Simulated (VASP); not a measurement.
Wanted: the native input for a VASP 6.6.1 run.

* Task: single point
* Functional: LDA
* Potentials or basis: VASP PAW LDA potentials, release 64 (Ta_pv, S)
* Cutoff: 520 eV
* k mesh: 3 × 2 × 3
* Occupations: fermi-dirac, width 0.1 eV
* Spin: no spin polarisation
* Dipole correction: no
* Further INCAR settings: ALGO = Normal; EDIFF = 1e-07; NBANDS = 54

The structure of Ta4S7 (a cell with a defect) lies in POSCAR:

```
Ta4S7
1.0
   -3.2888460000      5.6718380000      0.0000000000
    1.6444230000      0.0000000000     11.2358110000
    3.2888460000      5.6718380000      0.0000000000
Ta S
4 7
Direct
    0.4504580944     -0.0030477551      0.4611532739
    0.4632463188     -0.0161262948      0.9936397911
    0.9883391732     -0.0105209139      0.4419012533
    0.9619898982     -0.0053652558      0.9595901963
    0.2354523654      0.1357156150     -0.0032951706
    0.0991865150      0.8525670288      0.1592216060
    0.1455004057      0.1352655362      0.5828842908
    0.0919297533      0.8554070552      0.6664884173
    0.6693711918      0.1342654304      0.1027231451
    0.5962626613      0.8515209093      0.1900540494
    0.6020914976      0.8797040107      0.6626286866
```

One way to write it, as run:

INCAR

```
PREC = Accurate
ENCUT = 520
EDIFF = 1E-7
ISMEAR = -1
SIGMA = 0.1
LREAL = False
LASPH = True
NELM = 80
ALGO = Normal
ISIF = 2
LWAVE = False
LCHARG = False
GGA = CA
NBANDS = 54
```

KPOINTS

```
Automatic mesh
0
Gamma
  3 2 3
```

Potentials or basis: VASP PAW LDA potentials, release 64 (Ta_pv, S).

Launch:

```console
$ cat potpaw_LDA.64/Ta_pv/POTCAR potpaw_LDA.64/S/POTCAR > POTCAR
$ mpirun -np 1 vasp_std > vasp.out
```

Results of the run:

- Pressure: -0.4 GPa
- Largest force: 1.298 eV/Å
- Band gap on the k mesh: 0.02 eV

Caveat: the smearing spreads over this small gap; spin-orbit coupling is left out, which moves the levels of the heavy elements.

Wall time 3.4 min on 1 thread of Intel(R) Xeon(R) 6975P-C (Granite Rapids), with other jobs on the host, peak memory 0.46 GiB.
